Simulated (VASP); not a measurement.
# Ba16H (a cell with a defect) in VASP: single point with PBE

Aim: the single point of Ba16H (a cell with a defect) with PBE.

Program: VASP 6.6.1. These are calculated values, not measurements. Logs are shortened: lines on timing, memory, paths and dates and some standing lists are left out, and cuts for length are marked.

**1. The cell of the first run**

The cell holds a defect, 17 atoms: a = 10.040 Å, b = 10.040 Å, c = 10.040 Å, α = 90.00°, β = 90.00°, γ = 90.00°.

**2. Single point, PBE**

File INCAR:

```
SYSTEM = Ba16H
PREC = Accurate
ENCUT = 400
EDIFF = 1E-6
ISMEAR = 0
SIGMA = 0.05
LREAL = .False.
LASPH = .True.
NELM = 120
ALGO = Normal
ISIF = 2
LWAVE = .False.
LCHARG = .True.
GGA = PE
LELF = .True.
LVHAR = .True.
NBANDS = 94
GGA_COMPAT = .False.
```

File KPOINTS:

```
regular mesh
0
Gamma
  1 1 1
  0 0 0
```

File POSCAR:

```
Ba16H
1.0
   10.0400000000      0.0000000000      0.0000000000
    0.0000000000     10.0400000000      0.0000000000
    0.0000000000      0.0000000000     10.0400000000
Ba H
16 1
Direct
    0.0081401394      0.0000525896      0.0046110558
    0.4917473108      0.0000525896      0.0046044821
    0.0206832669      0.5000580677     -0.0016083665
   -0.0064909363      0.0000292829      0.4932095618
    0.2499113546      0.2706132470      0.2519403386
    0.4792420319      0.5000581673     -0.0016607570
    0.5063743028      0.0000294821      0.4932089641
    0.7499214143      0.2582017928      0.2455162351
   -0.0072773904      0.5000340637      0.5122095618
    0.2499113546      0.7294270916      0.2518981076
    0.2499453187      0.2428325697      0.7379103586
    0.5071891434      0.5000340637      0.5122032869
    0.7499215139      0.7418686255      0.2455102590
    0.7499528884      0.2437140438      0.7570398406
    0.2499454183      0.7572207171      0.7379065737
    0.7499527888      0.7563605578      0.7570408367
    0.2499663347      0.5000166335      0.1252141434
```

Potentials or basis: VASP PAW PBE potentials, release 64 (Ba_sv, H).

Launch:

```console
$ cat potpaw_PBE.64/Ba_sv/POTCAR potpaw_PBE.64/H/POTCAR > POTCAR
$ mpirun -np 1 vasp_gam > vasp.out
```

OUTCAR:

```text
SYSTEM = Ba16H
   PREC = Accurate
   ENCUT = 400
   EDIFF = 1E-6
   ISMEAR = 0
   LREAL = .False.
   LASPH = .True.
   NELM = 120
   ISIF = 2
   GGA = PE

 ion  position               nearest neighbor table
   1  0.008  0.000  0.005-  14 4.35  16 4.35  11 4.36  15 4.36   8 4.39  13 4.39   5 4.41  10 4.41

   2  0.492  0.000  0.005-  14 4.35  16 4.35  11 4.36  15 4.36   8 4.39  13 4.39   5 4.41  10 4.41

   3  0.021  0.500  0.998-  17 2.63  10 4.13   5 4.13  15 4.34  11 4.34  13 4.41   8 4.41  16 4.46
                            14 4.46   6 4.60
   4  0.994  0.000  0.493-  11 4.31  15 4.31  13 4.35   8 4.35  16 4.36  14 4.36   5 4.46  10 4.46

   5  0.250  0.271  0.252-  17 2.63   3 4.13   6 4.13   9 4.34  12 4.34   1 4.41   2 4.41   4 4.46
                             7 4.46  10 4.61
   6  0.479  0.500  0.998-  17 2.63  10 4.13   5 4.13  15 4.34  11 4.34  13 4.41   8 4.41  16 4.46
                            14 4.46   3 4.60
   7  0.506  0.000  0.493-  11 4.31  15 4.31  13 4.35   8 4.35  16 4.36  14 4.36   5 4.46  10 4.46

   8  0.750  0.258  0.246-   7 4.35   4 4.35  12 4.36   9 4.36   2 4.39   1 4.39   6 4.41   3 4.41

   9  0.993  0.500  0.512-  15 4.30  11 4.30  14 4.31  16 4.31   5 4.34  10 4.34   8 4.36  13 4.36

  10  0.250  0.729  0.252-  17 2.63   3 4.13   6 4.13   9 4.34  12 4.34   1 4.41   2 4.41   4 4.46
                             7 4.46   5 4.61
  11  0.250  0.243  0.738-   9 4.30  12 4.30   7 4.31   4 4.31   6 4.34   3 4.34   2 4.36   1 4.36

  12  0.507  0.500  0.512-  15 4.30  11 4.30  14 4.31  16 4.31   5 4.34  10 4.34   8 4.36  13 4.36

  13  0.750  0.742  0.246-   7 4.35   4 4.35  12 4.36   9 4.36   2 4.39   1 4.39   6 4.41   3 4.41

  14  0.750  0.244  0.757-   9 4.31  12 4.31   1 4.35   2 4.35   4 4.36   7 4.36   6 4.46   3 4.46

  15  0.250  0.757  0.738-   9 4.30  12 4.30   7 4.31   4 4.31   6 4.34   3 4.34   2 4.36   1 4.36

  16  0.750  0.756  0.757-   9 4.31  12 4.31   1 4.35   2 4.35   4 4.36   7 4.36   6 4.46   3 4.46

  17  0.250  0.500  0.125-   3 2.63   6 2.63  10 2.63   5 2.63

  LATTYP: Found a simple cubic cell.
 ALAT       =    10.0400000000

  Lattice vectors:

 A1 = (  10.0400000000,   0.0000000000,   0.0000000000)
 A2 = (   0.0000000000,  10.0400000000,   0.0000000000)
 A3 = (   0.0000000000,   0.0000000000,  10.0400000000)

Analysis of symmetry for initial positions (statically):
=====================================================================
 Subroutine PRICEL returns:
 Original cell was already a primitive cell.

 Routine SETGRP: Setting up the symmetry group for a
 simple cubic supercell.

 Subroutine GETGRP returns: Found  1 space group operations
 (whereof  1 operations were pure point group operations)
 out of a pool of 48 trial point group operations.

The static configuration has the point symmetry C_1 .

Analysis of symmetry for dynamics (positions and initial velocities):
=====================================================================
 Subroutine PRICEL returns:
 Original cell was already a primitive cell.

 Routine SETGRP: Setting up the symmetry group for a
 simple cubic supercell.

 Subroutine GETGRP returns: Found  1 space group operations
 (whereof  1 operations were pure point group operations)
 out of a pool of 48 trial point group operations.

The dynamic configuration has the point symmetry C_1 .

 Subroutine INISYM returns: Found  1 space group operations
 (whereof  1 operations are pure point group operations),
 and found     1 'primitive' translations

----------------------------------------------------------------------------------------

                                     Primitive cell

  volume of cell :    1012.0481

  direct lattice vectors                    reciprocal lattice vectors
    10.040000000  0.000000000  0.000000000     0.099601594  0.000000000  0.000000000
     0.000000000 10.040000000  0.000000000     0.000000000  0.099601594  0.000000000
     0.000000000  0.000000000 10.040000000     0.000000000  0.000000000  0.099601594

  length of vectors
    10.040000000 10.040000000 10.040000000     0.099601594  0.099601594  0.099601594

  position of ions in fractional coordinates (direct lattice)
     0.008140139  0.000052590  0.004611056
     0.491747311  0.000052590  0.004604482
     0.020683267  0.500058068  0.998391633
     0.993509064  0.000029283  0.493209562
     0.249911355  0.270613247  0.251940339
     0.479242032  0.500058167  0.998339243
[... 9 lines left out ...]
     0.749952789  0.756360558  0.757040837
     0.249966335  0.500016634  0.125214143

  ion indices of the primitive-cell ions
   primitive index   ion index
                 1           1
                 2           2
                 3           3
                 4           4
                 5           5
                 6           6
[... 9 lines left out ...]
                16          16
                17          17

----------------------------------------------------------------------------------------

 KPOINTS: regular mesh

Automatic generation of k-mesh.
 Grid dimensions read from file:
 generate k-points for:    1    1    1

 Generating k-lattice:

  Cartesian coordinates                     Fractional coordinates (reciprocal lattice)
     0.099601594  0.000000000  0.000000000     1.000000000  0.000000000  0.000000000
     0.000000000  0.099601594  0.000000000     0.000000000  1.000000000  0.000000000
     0.000000000  0.000000000  0.099601594     0.000000000  0.000000000  1.000000000

  Length of vectors
     0.099601594  0.099601594  0.099601594

  Shift w.r.t. Gamma in fractional coordinates (k-lattice)
     0.000000000  0.000000000  0.000000000

 Subroutine IBZKPT returns following result:
 ===========================================

 Found      1 irreducible k-points:

 Following reciprocal coordinates:
            Coordinates               Weight
  0.000000  0.000000  0.000000      1.000000
   k-points           NKPTS =      1   k-points in BZ     NKDIM =      1   number of bands    NBANDS=     94
   number of dos      NEDOS =    301   number of ions     NIONS =     17
   total plane-waves  NPLWV = 343000
   dimension x,y,z NGX =    70 NGY =   70 NGZ =   70
   dimension x,y,z NGXF=   140 NGYF=  140 NGZF=  140
   ions per type =              16   1
   NGX,Y,Z   is equivalent  to a cutoff of  11.59, 11.59, 11.59 a.u.
   NGXF,Y,Z  is equivalent  to a cutoff of  23.18, 23.18, 23.18 a.u.
 SYSTEM =  Ba16H
   PREC   = accura    normal or accurate (medium, high low for compatibility)
   ISTART =      0    job   : 0-new  1-cont  2-samecut
   ICHARG =      2    charge: 1-file 2-atom 10-const
   ISPIN  =      1    spin polarized calculation?
   LNONCOLLINEAR =      F non collinear calculations
   LSORBIT =      F    spin-orbit coupling
   LASPH  =      T    aspherical Exc in radial PAW
   ENCUT  =  400.0 eV  29.40 Ry    5.42 a.u.  16.37 16.37 16.37*2*pi/ulx,y,z
   NELM   =    120;   NELMIN=  2; NELMDL= -5     # of ELM steps
   EDIFF  = 0.1E-05   stopping-criterion for ELM
   LREAL  =      F    real-space projection
   EDIFFG = 0.1E-04   stopping-criterion for IOM
   NSW    =      0    number of steps for IOM
   IBRION =     -1    ionic relax: 0-MD 1-quasi-New 2-CG
   NFREE  =      0    steps in history (QN), initial steepest desc. (CG)
   ISIF   =      2    stress and relaxation
   ISYM   =      2    0-nonsym 1-usesym 2-fastsym
   POTIM  = 0.5000    time-step for ionic-motion
   TEBEG  =    0.0;   TEEND  =   0.0 temperature during run
   PSTRESS=    0.0 pullay stress
   NELECT =     161.0000    total number of electrons
   NUPDOWN=      -1.0000    fix difference up-down
   EMIN   =  10.00;   EMAX   =-10.00  energy-range for DOS
   EFERMI =   0.00;   METHOD = LEGACY
   ISMEAR =     0;   SIGMA  =   0.05  broadening in eV -4-tet -1-fermi 0-gaus
   EFERMI_NEDOS =   21; number of points for ismear=-14 and -15
   IALGO  =     38    algorithm
   IMIX   =      4    mixing-type and parameters
     AMIX     =   0.40;   BMIX     =  1.00
     AMIX_MAG =   1.60;   BMIX_MAG =  1.00
  volume/ion in A,a.u.               =      59.53       401.74
  Fermi-wavevector in a.u.,A,eV,Ry     =   0.887053  1.676288 10.705930  0.786864
  Thomas-Fermi vector in A             =   2.008301
   LORBIT       =      0    0 simple, 1 ext, 2 COOP (PROOUT), +10 PAW based schemes
   GGA     = PE    functional components
   LHFCALC =     F    Hartree Fock is set to
   AEXX    =    0.0000 exact exchange contribution
   IVDW    =     0    specifies the selected vdW correction
   LEPSILON=     F    determine dielectric tensor
   LRPA    =     F    only Hartree local field effects (RPA)
 non-spin polarized calculation
 Gauss-broadening in eV      SIGMA  =   0.05
  energy-cutoff  :      400.00
  volume of cell :     1012.05
 maximum number of plane-waves:      9175
 NGX is ok and might be reduce to    70

 number of electron     160.9999997 magnetization

 Free energy of the ion-electron system (eV)
  ---------------------------------------------------
  ext. energy  EPLUGINS =         0.00000000
  ---------------------------------------------------
  free energy    TOTEN  =       -38.40482097 eV

  energy without entropy =      -38.34622159  energy(sigma->0) =      -38.37552128

 E-fermi :   2.0671     XC(G=0):  -7.4064

 val. band max:        1.4908478663   @ k =   0.0000   0.0000   0.0000
 cond. band min:       2.1035859844   @ k =   0.0000   0.0000   0.0000
 fundamental gap:      0.6127381181
 Fermi energy:         2.0670976039

 k-point     1 :       0.0000    0.0000    0.0000
  band No.  band energies     occupation
      1     -27.2826      2.00000
      2     -27.2610      2.00000
      3     -27.2609      2.00000
      4     -27.2583      2.00000
      5     -27.2467      2.00000
      6     -27.2380      2.00000
[... 84 lines left out ...]
     91       2.3497      0.00000
     92       2.3856      0.00000
 [bands above 92 left out]

------------------------ aborting loop because EDIFF is reached ----------------------------------------

  FORCE on cell =-STRESS in cart. coord.  units (eV):
  Direction    XX          YY          ZZ          XY          YZ          ZX
  --------------------------------------------------------------------------------------
  -------------------------------------------------------------------------------------
  Total       -6.4740543     -6.4793216     -4.1634716      0.0001176      0.0012483      0.0015806
  in kB      -10.2491012    -10.2574399     -6.5912085      0.0001862      0.0019762      0.0025023
  external PRESSURE =      -9.0325832 kB  Pullay stress =       0.0000000 kB

 VOLUME and BASIS-vectors are now :
 -----------------------------------------------------------------------------
  energy-cutoff  :      400.00
  volume of cell :     1012.05
      direct lattice vectors                 reciprocal lattice vectors
    10.040000000  0.000000000  0.000000000     0.099601594  0.000000000  0.000000000
     0.000000000 10.040000000  0.000000000     0.000000000  0.099601594  0.000000000
     0.000000000  0.000000000 10.040000000     0.000000000  0.000000000  0.099601594

 POSITION                                       TOTAL-FORCE (eV/Angst)
 -----------------------------------------------------------------------------------
      0.08173      0.00053      0.04630        -0.024543     -0.000212     -0.012706
      4.93714      0.00053      0.04623         0.024453     -0.000276     -0.012666
      0.20766      5.02058     10.02385        -0.024715     -0.000488     -0.095284
      9.97483      0.00029      4.95182        -0.009311      0.000123      0.101930
      2.50911      2.71696      2.52948         0.000582     -0.023266      0.093033
      4.81159      5.02058     10.02333         0.023775     -0.000375     -0.093847
[... 9 lines left out ...]
      7.52953      7.59386      7.60069        -0.000085      0.009321     -0.102041
      2.50966      5.02017      1.25715         0.000046     -0.000026      0.000238
 -----------------------------------------------------------------------------------
    total drift:                               -0.000005     -0.000000      0.000003

  FREE ENERGIE OF THE ION-ELECTRON SYSTEM (eV)
  ---------------------------------------------------
  free  energy   TOTEN  =       -38.4048209668 eV

  energy  without entropy=      -38.3462215939  energy(sigma->0) =      -38.37552128
```

It took 2.2 min on 1 thread of Intel Xeon (Emerald Rapids), shared host; peak memory 0.66 GiB.

What came out:

- Free energy: -38.4048 eV
- Pressure: -0.9 GPa
- Largest force: 0.102 eV/Å
- Band gap on the k mesh: zero (an odd number of electrons rules out a gap without spin polarisation)

Forces in eV/Å, atoms in the order of the input:
```
Ba  -0.025  0.000 -0.013
Ba   0.024  0.000 -0.013
Ba  -0.025  0.000 -0.095
Ba  -0.009  0.000  0.102
Ba   0.001 -0.023  0.093
Ba   0.024  0.000 -0.094
Ba   0.009  0.000  0.102
Ba   0.000 -0.025  0.013
Ba  -0.025  0.000  0.015
Ba   0.001  0.024  0.094
Ba   0.000 -0.024 -0.014
Ba   0.024  0.000  0.015
Ba   0.000  0.025  0.013
Ba   0.000 -0.009 -0.102
Ba   0.000  0.024 -0.014
Ba   0.000  0.009 -0.102
H    0.000  0.000  0.000
```

Stress tensor (GPa, compression positive):
```
-1.02  0.00  0.00
 0.00 -1.03  0.00
 0.00  0.00 -0.66
```

Levels at points of the mesh, in eV from the Fermi level:
| k point | band 77 | band 78 | band 79 | band 80 | band 81 | band 82 | band 83 | band 84 |
| --- | --- | --- | --- | --- | --- | --- | --- | --- |
| (0.00, 0.00, 0.00) | -1.28 | -1.03 | -0.96 | -0.58 | 0.04 | 0.04 | 0.04 | 0.05 |

Caveat: the k points lie up to 0.63 Å⁻¹ apart, too coarse for converged energies and pressures of a metal; spin-orbit coupling is left out, which moves the levels of the heavy elements.

The gap in the log of VASP goes by the Fermi energy; the results here count the filled bands.